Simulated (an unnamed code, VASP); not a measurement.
One calculation of CaHf4, two programs

The input INCAR:

```
SYSTEM = CaHf4
ALGO = Normal
EDIFF = 1E-7
EDIFFG = -0.04
ENCUT = 600
GGA = PE
IBRION = 2
ISIF = 3
ISMEAR = 0
LASPH = .TRUE.
LCHARG = .FALSE.
LREAL = .FALSE.
LWAVE = .FALSE.
NELM = 80
NSW = 90
PREC = Accurate
SIGMA = 0.1
```

The input KPOINTS:

```
k-points
0
G
  6 6 4
  0 0 0
```

Contents of POSCAR:

```
CaHf4
1.0
    5.1165662100      0.0000000000      0.0000000000
   -2.5582831000      4.4310763200      0.0000000000
    0.0000000000      0.0000000000      5.0429980300
Ca Hf
1 4
Direct
    0.0000000000      0.0000000000      0.5000000000
    0.4508048700      0.0000000000      0.5000000000
    0.0000000000      0.4508048700      0.5000000000
    0.5491951300      0.5491951300      0.5000000000
    0.0000000000      0.0000000000      0.0000000000
```

Input for the unnamed code:

```yaml
crystal:
  lattice:
    - [5.11656621, 0.0, 0.0]
    - [-2.5582831, 4.43107632, 0.0]
    - [0.0, 0.0, 5.04299803]
  atoms:
    - { symbol: Ca, position: [0.0, 0.0, 0.5] }
    - { symbol: Hf, position: [0.45080487, 0.0, 0.5] }
    - { symbol: Hf, position: [0.0, 0.45080487, 0.5] }
    - { symbol: Hf, position: [0.54919513, 0.54919513, 0.5] }
    - { symbol: Hf, position: [0.0, 0.0, 0.0] }
basis:
  ecutwfc: 420
kpoints:
  mp_grid: { grid: [6, 6, 4] }
hamiltonian:
  xc: pbe
scf:
  occupations: { method: gaussian, width: 0.1 }
  lower_state_search: "off"
output:
  forces: true
  stress: true
  eigenvalues: true
relax:
  adjacent_minimum: "off"
  f_tol: 0.04
  max_steps: 70
  cell: { stress_tol: 0.4 }
```

Alike in both runs: task relaxation of cell and atoms; functional PBE; k mesh 6 × 6 × 4; occupations gaussian, width 0.1 eV; no spin polarisation.

|  | VASP | unnamed code |
| --- | --- | --- |
| version | VASP 6.6.1 | unnamed code |
| potentials or method | VASP PAW PBE potentials, release 64 (Ca_sv, Hf_pv), cutoff 600 eV | scalar-relativistic, plane waves, PAW |
| valence electrons in the cell | 50 | 114 |

```csv
,VASP,unnamed code,unnamed code less VASP
"gap on the k mesh at the Fermi level, each at its own relaxed structure (eV)",none,none,-
relaxed volume (Å³/atom),31.06,31.10,+0.036
relaxed cell length with the largest relative difference (Å),5.117,5.121,+0.0044
```

A gap of «none» marks a metal or a gap that the smearing closes. VASP's potentials hold 50 valence electrons a cell and the unnamed code's 114, so a difference there can come from the potentials and not from the codes.

Spin-orbit coupling is off throughout. Noted on VASP's run: the volume moved by over 15 %.

Run times:

- unnamed code: 140 s of wall time on 1 thread of an Intel Xeon Platinum 8259CL (Skylake/Cascade Lake), started by `dft run input.yaml --threads 1 --pin off --max-ram 2560MiB --backend cpu --events-out ev --progress --plain --runs-dir out`.

Each run was timed once on a shared host, so it is rough. The unnamed code's time covers its whole relaxation, of 8 steps. The unnamed code was a development build.
